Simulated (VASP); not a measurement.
# Cs2NdSe (P4/nmm) in VASP: single point with PBE

Aim: the single point of Cs2NdSe with PBE.

All numbers are computed with VASP 6.6.1; they aren't measurements. Logs are shortened: lines on timing, memory, paths and dates and some standing lists are left out, and cuts for length are marked.

### Step 1. The cell of the first run

Symmetry: P4/nmm, No. 129, tetragonal system. Conventional cell: a = 5.779 Å, b = 5.779 Å, c = 16.427 Å, α = 90.00°, β = 90.00°, γ = 90.00°. Within 5.4 Å of Cs (site symmetry -4m2) lie 8 Cs at 4.09 to 5.37 Å. Within 5.5 Å of Cs (site symmetry 4mm) lie 5 Nd at 4.21 to 5.17 Å and 4 Se at 4.68 Å and 4 Cs at 5.37 Å. Within 3.9 Å of Nd (site symmetry 4mm) lie 4 Se at 2.94 Å. Se (site symmetry -4m2) has 4 Nd at 2.94 Å within 3.9 Å.

The cell was generated, and may not be a known phase.

### Step 2. Single point, PBE

Input file INCAR:

```
SYSTEM = Cs2NdSe
ALGO     = Normal         ! electronic algorithm
EDIFF    = 1E-6           ! SCF threshold, eV
ENCUT    = 500            ! plane-wave cutoff, eV
GGA      = PE             ! functional
GGA_COMPAT= .False.      
ISIF     = 2              ! what is computed and relaxed
ISMEAR   = 0              ! smearing method
LASPH    = .True.         ! aspherical terms in the spheres
LCHARG   = .False.        ! write CHGCAR
LMAXMIX  = 6              ! l up to which the mixer works
LREAL    = .False.        ! projectors in reciprocal space
LWAVE    = .False.        ! write WAVECAR
NBANDS   = 45             ! bands
NELM     = 200            ! most SCF steps
PREC     = Accurate       ! precision mode
SIGMA    = 0.1            ! smearing width, eV
```

Input file KPOINTS:

```
k-points
0
Gamma
  8 8 4
  0 0 0
```

Input file POSCAR:

```
Cs2NdSe
1.0
    5.7786873040      0.0000000000      0.0000000000
    0.0000000000      5.7786873040      0.0000000000
    0.0000000000      0.0000000000     16.4267122621
Cs Nd Se
4 2 2
Direct
    0.5000000000      0.5000000000      0.0000000000
    0.0000000000      0.0000000000      0.0000000000
    0.0000000000      0.5000000000      0.2756613133
    0.5000000000      0.0000000000      0.7243386867
    0.0000000000      0.5000000000      0.5320005754
    0.5000000000      0.0000000000      0.4679994246
    0.5000000000      0.5000000000      0.5000000000
    0.0000000000      0.0000000000      0.5000000000
```

Potentials or basis: VASP PAW PBE potentials, release 64 (Cs_sv, Nd_3, Se), 4f in core.

The run is started by

```console
> cat potpaw_PBE.64/Cs_sv/POTCAR potpaw_PBE.64/Nd_3/POTCAR potpaw_PBE.64/Se/POTCAR > POTCAR
> mpirun -np 1 vasp_std > vasp.out
```

OUTCAR:

```text
SYSTEM = Cs2NdSe
   EDIFF = 1E-6
   ENCUT = 500
   GGA = PE
   ISIF = 2
   ISMEAR = 0
   LASPH = .True.
   LREAL = .False.
   NELM = 200
   PREC = Accurate

 ion  position               nearest neighbor table
   1  0.500  0.500  0.000-
   2  0.000  0.000  0.000-
   3  0.000  0.500  0.276-
   4  0.500  0.000  0.724-
   5  0.000  0.500  0.532-   7 2.94   8 2.94   8 2.94   7 2.94
   6  0.500  0.000  0.468-   7 2.94   8 2.94   7 2.94   8 2.94
   7  0.500  0.500  0.500-   5 2.94   6 2.94   6 2.94   5 2.94
   8  0.000  0.000  0.500-   5 2.94   6 2.94   5 2.94   6 2.94

  LATTYP: Found a simple tetragonal cell.
 ALAT       =     5.7786873040
 C/A-ratio  =     2.8426373323

  Lattice vectors:

 A1 = (   5.7786873040,   0.0000000000,   0.0000000000)
 A2 = (   0.0000000000,   5.7786873040,   0.0000000000)
 A3 = (   0.0000000000,   0.0000000000,  16.4267122621)

Analysis of symmetry for initial positions (statically):
=====================================================================
 Subroutine PRICEL returns:
 Original cell was already a primitive cell.

 Routine SETGRP: Setting up the symmetry group for a
 simple tetragonal supercell.

 Subroutine GETGRP returns: Found 16 space group operations
 (whereof  8 operations were pure point group operations)
 out of a pool of 16 trial point group operations.

The static configuration has the point symmetry D_2d.
 The point group associated with its full space group is D_4h.

Analysis of symmetry for dynamics (positions and initial velocities):
=====================================================================
 Subroutine PRICEL returns:
 Original cell was already a primitive cell.

 Routine SETGRP: Setting up the symmetry group for a
 simple tetragonal supercell.

 Subroutine GETGRP returns: Found 16 space group operations
 (whereof  8 operations were pure point group operations)
 out of a pool of 16 trial point group operations.

The dynamic configuration has the point symmetry D_2d.
 The point group associated with its full space group is D_4h.

 Subroutine INISYM returns: Found 16 space group operations
 (whereof  8 operations are pure point group operations),
 and found     1 'primitive' translations

----------------------------------------------------------------------------------------

[... 107 lines left out ...]
   NSW    =      0    number of steps for IOM
   IBRION =     -1    ionic relax: 0-MD 1-quasi-New 2-CG
   NFREE  =      0    steps in history (QN), initial steepest desc. (CG)
   ISIF   =      2    stress and relaxation
   ISYM   =      2    0-nonsym 1-usesym 2-fastsym
   POTIM  = 0.5000    time-step for ionic-motion
   TEBEG  =    0.0;   TEEND  =   0.0 temperature during run
   PSTRESS=    0.0 pullay stress
   NELECT =      70.0000    total number of electrons
   NUPDOWN=      -1.0000    fix difference up-down
   EMIN   =  10.00;   EMAX   =-10.00  energy-range for DOS
   EFERMI =   0.00;   METHOD = LEGACY
   ISMEAR =     0;   SIGMA  =   0.10  broadening in eV -4-tet -1-fermi 0-gaus
   EFERMI_NEDOS =   21; number of points for ismear=-14 and -15
   IALGO  =     38    algorithm
   IMIX   =      4    mixing-type and parameters
     AMIX     =   0.40;   BMIX     =  1.00
     AMIX_MAG =   1.60;   BMIX_MAG =  1.00
  volume/ion in A,a.u.               =      68.57       462.72
  Fermi-wavevector in a.u.,A,eV,Ry     =   0.824210  1.557531  9.242737  0.679322
  Thomas-Fermi vector in A             =   1.935855
   LORBIT       =      0    0 simple, 1 ext, 2 COOP (PROOUT), +10 PAW based schemes
   GGA     = PE    functional components
   LHFCALC =     F    Hartree Fock is set to
   AEXX    =    0.0000 exact exchange contribution
   IVDW    =     0    specifies the selected vdW correction
   LEPSILON=     F    determine dielectric tensor
   LRPA    =     F    only Hartree local field effects (RPA)
 non-spin polarized calculation
 Gauss-broadening in eV      SIGMA  =   0.10
  energy-cutoff  :      500.00
  volume of cell :      548.54
 maximum number of plane-waves:     13975
   NGX = 21   NGY = 21   NGZ = 59

 number of electron      69.9999996 magnetization

 Free energy of the ion-electron system (eV)
  ---------------------------------------------------
  ext. energy  EPLUGINS =         0.00000000
  ---------------------------------------------------
  free energy    TOTEN  =       -24.13400311 eV

  energy without entropy =      -24.08079270  energy(sigma->0) =      -24.10739790

 E-fermi :   1.4092     XC(G=0):  -6.4196

 val. band max:        1.4030885848   @ k =   0.3750   0.3750   0.2500
 cond. band min:       1.4110918268   @ k =   0.2500   0.2500   0.5000
 fundamental gap:      0.0080032419
 Fermi energy:         1.4091918822

 k-point     1 :       0.0000    0.0000    0.0000
  band No.  band energies     occupation
      1     -37.8304      2.00000
      2     -37.8139      2.00000
      3     -22.7232      2.00000
      4     -22.5732      2.00000
      5     -22.2190      2.00000
      6     -22.2189      2.00000
[... 1141 lines left out ...]
     44       2.9255      0.00000
     45       2.9695      0.00000

 [... further k-points ...]

------------------------ aborting loop because EDIFF is reached ----------------------------------------

  FORCE on cell =-STRESS in cart. coord.  units (eV):
  Direction    XX          YY          ZZ          XY          YZ          ZX
  --------------------------------------------------------------------------------------
  -------------------------------------------------------------------------------------
  Total        0.1682617      0.1682617      0.0237154      0.0000000     -0.0000000      0.0000000
  in kB        0.4914583      0.4914583      0.0692679      0.0000000     -0.0000000      0.0000000
  external PRESSURE =       0.3507282 kB  Pullay stress =       0.0000000 kB

 VOLUME and BASIS-vectors are now :
 -----------------------------------------------------------------------------
  energy-cutoff  :      500.00
  volume of cell :      548.54
      direct lattice vectors                 reciprocal lattice vectors
     5.778687304  0.000000000  0.000000000     0.173049682  0.000000000  0.000000000
     0.000000000  5.778687304  0.000000000     0.000000000  0.173049682  0.000000000
     0.000000000  0.000000000 16.426712262     0.000000000  0.000000000  0.060876454

 POSITION                                       TOTAL-FORCE (eV/Angst)
 -----------------------------------------------------------------------------------
      2.88934      2.88934      0.00000         0.000000      0.000000      0.000000
      0.00000      0.00000      0.00000        -0.000000      0.000000      0.000000
      0.00000      2.88934      4.52821        -0.000000      0.000000     -0.000593
      2.88934      0.00000     11.89850         0.000000      0.000000      0.000593
      0.00000      2.88934      8.73902        -0.000000      0.000000      0.012180
      2.88934      0.00000      7.68769        -0.000000      0.000000     -0.012180
      2.88934      2.88934      8.21336        -0.000000      0.000000      0.000000
      0.00000      0.00000      8.21336        -0.000000     -0.000000      0.000000
 -----------------------------------------------------------------------------------
    total drift:                                0.000000     -0.000000     -0.000000

  FREE ENERGIE OF THE ION-ELECTRON SYSTEM (eV)
  ---------------------------------------------------
  free  energy   TOTEN  =       -24.1340031079 eV

  energy  without entropy=      -24.0807926987  energy(sigma->0) =      -24.10739790
```

OSZICAR:

```text
N       E                     dE             d eps       ncg     rms          rms(c)
DAV:   1     0.577513065080E+03    0.57751E+03   -0.26387E+04  4090   0.120E+03
DAV:   2     0.401780456865E+02   -0.53734E+03   -0.52758E+03  5451   0.259E+02
DAV:   3    -0.245143372198E+02   -0.64692E+02   -0.64298E+02  5690   0.820E+01
DAV:   4    -0.273749412539E+02   -0.28606E+01   -0.28313E+01  6356   0.175E+01
DAV:   5    -0.274882837123E+02   -0.11334E+00   -0.11305E+00  6079   0.242E+00    0.859E+00
DAV:   6    -0.270808022028E+02    0.40748E+00   -0.43017E+01  5226   0.572E+00    0.590E+00
DAV:   7    -0.241210487003E+02    0.29598E+01   -0.18612E+01  5033   0.360E+00    0.367E+00
DAV:   8    -0.241404670555E+02   -0.19418E-01   -0.81111E-01  5692   0.220E+00    0.115E+00
DAV:   9    -0.241414951793E+02   -0.10281E-02   -0.32018E-01  5474   0.795E-01    0.411E-01
DAV:  10    -0.241336112278E+02    0.78840E-02   -0.99765E-02  6151   0.338E-01    0.226E-01
DAV:  11    -0.241335350946E+02    0.76133E-04   -0.71100E-03  5261   0.134E-01    0.870E-02
DAV:  12    -0.241339679572E+02   -0.43286E-03   -0.91891E-04  4948   0.984E-02    0.251E-02
DAV:  13    -0.241339898449E+02   -0.21888E-04   -0.75502E-05  5351   0.229E-02    0.116E-02
DAV:  14    -0.241340022587E+02   -0.12414E-04   -0.42278E-05  4996   0.133E-02    0.508E-03
DAV:  15    -0.241340031079E+02   -0.84918E-06   -0.39528E-06  3447   0.491E-03
   1 F= -.24134003E+02 E0= -.24107398E+02  d E =-.532104E-01
```

It took 17 min on 1 thread of AMD EPYC 9R14 (Zen 4), shared host; peak memory 1 GiB.

What came out:

- Free energy: -24.1340 eV
- Pressure: 0.0 GPa
- Largest force: 0.012 eV/Å
- Band gap on the k mesh: zero (bands 35 and 36 overlap by 1.06 eV)

Forces on the atoms (eV/Å):
```
Cs   0.000  0.000  0.000
Cs   0.000  0.000  0.000
Cs   0.000  0.000 -0.001
Cs   0.000  0.000  0.001
Nd   0.000  0.000  0.012
Nd   0.000  0.000 -0.012
Se   0.000  0.000  0.000
Se   0.000  0.000  0.000
```

Levels at points of the mesh, in eV from the Fermi level:
```csv
k point,band 33,band 34,band 35,band 36,band 37,band 38
"(0.00, 0.00, 0.00)",-1.68,-1.12,-0.84,-0.56,-0.27,0.30
"(0.50, 0.00, 0.00)",-0.39,-0.39,0.14,0.14,0.35,0.35
"(0.50, 0.50, 0.00)",-0.07,-0.07,0.18,0.18,0.50,0.50
"(0.00, 0.00, 0.50)",-1.58,-1.16,-1.12,-0.27,-0.27,0.30
"(0.50, 0.00, 0.50)",-0.30,-0.30,-0.13,-0.13,0.64,0.64
"(0.50, 0.50, 0.50)",-0.15,-0.15,0.50,0.50,0.51,0.51
```

Caveat: spin-orbit coupling is left out, which moves the levels of the heavy elements; the 4f electrons are frozen in the core, so they carry no moment and show no levels; the run has no spin polarisation. With open d or f shells a metallic result of PBE can be an artefact of self-interaction; +U or a hybrid may open a gap.
